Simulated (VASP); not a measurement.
Write the native input for VASP 6.6.1 that does the following.

| Property | Result |
| --- | --- |
| Task | single point |
| Functional | PBE |
| Dispersion | D3(BJ) |
| Potentials or basis | VASP PAW PBE potentials, release 64 (C) |
| Cutoff | 520 eV |
| k mesh | 2 × 2 × 1 |
| Occupations | gaussian, width 0.05 eV |
| Spin | no spin polarisation |
| Dipole correction | yes |
| Further INCAR settings | LREAL = Auto; ALGO = Normal; EDIFF = 1e-06; NBANDS = 86; NELMDL = -8 |

The structure of C lies in POSCAR:

```
C
1.0
    9.8601980332      0.0000000000      0.0000000000
   -4.9300990166      8.5391819831      0.0000000000
    0.0000000000      0.0000000000     21.4803100064
C
32
Direct
    0.4166666667      0.3333333333      0.3724341035
    0.4166873501      0.5833361753      0.3721631160
    0.4167139340      0.8333641206      0.3721037658
    0.4166755902      0.0833556313      0.3724591677
    0.6667024704      0.3333450360      0.3724019323
    0.6666828663      0.5833343120      0.3719400939
    0.6668004286      0.8334118028      0.3711423628
    0.6667657353      0.0833633188      0.3717274991
    0.9167194028      0.3332952622      0.3721498525
    0.9166957521      0.5833443468      0.3724139533
    0.9166576328      0.8334151256      0.3716706368
    0.9167346256      0.0833617591      0.3711971145
    0.1666298580      0.3332596136      0.3721882993
    0.1666796396      0.5833132124      0.3725019522
    0.1666678148      0.8333686548      0.3724885465
    0.1666205295      0.0833877916      0.3721662525
    0.3332970546      0.1666687974      0.3724732232
    0.3333059531      0.4166394073      0.3723528203
    0.3333562678      0.6666786479      0.3722933363
    0.3333574688      0.9166931239      0.3724331823
    0.5833745593      0.1666663843      0.3722831849
    0.5833387595      0.4166587391      0.3723530514
    0.5833747402      0.6667233883      0.3716512745
    0.5834016708      0.9167033670      0.3715250137
    0.8334647186      0.1666412134      0.3715406001
    0.8333855507      0.4166523473      0.3723919763
    0.8333750503      0.6667169499      0.3719921398
    0.8334089511      0.9167817551      0.3710584558
    0.0832619241      0.1666489120      0.3717698088
    0.0833656463      0.4166416053      0.3723168019
    0.0833625595      0.6666781696      0.3725239988
    0.0833376976      0.9167284015      0.3721667378
```

One way to write it, as run:

INCAR

```
  ALGO = Normal
  DIPOL = 0.5 0.5 0.372
  EDIFF = 1E-6
  ENCUT = 520
  GGA = PE
  GGA_COMPAT = F
  IDIPOL = 3
  ISIF = 2
  ISMEAR = 0
  IVDW = 12
  LASPH = T
  LCHARG = F
  LDIPOL = T
  LREAL = Auto
  LWAVE = F
  NBANDS = 86
  NELM = 120
  NELMDL = -8
  PREC = Accurate
  SIGMA = 0.05
```

KPOINTS

```
k-points
0
Gamma
  2 2 1
```

Potentials or basis: VASP PAW PBE potentials, release 64 (C).

Command:

```console
$ cat potpaw_PBE.64/C/POTCAR > POTCAR
$ mpirun -np 1 vasp_std > vasp.out
```

Results of the run:

| Quantity | Value |
| --- | --- |
| Largest force | 0.059 eV/Å |
| Dispersion energy per atom | -0.089 eV |

It took 39 min on 1 thread of Intel Xeon 8259CL, with other jobs on the host, peak memory 1.8 GiB.
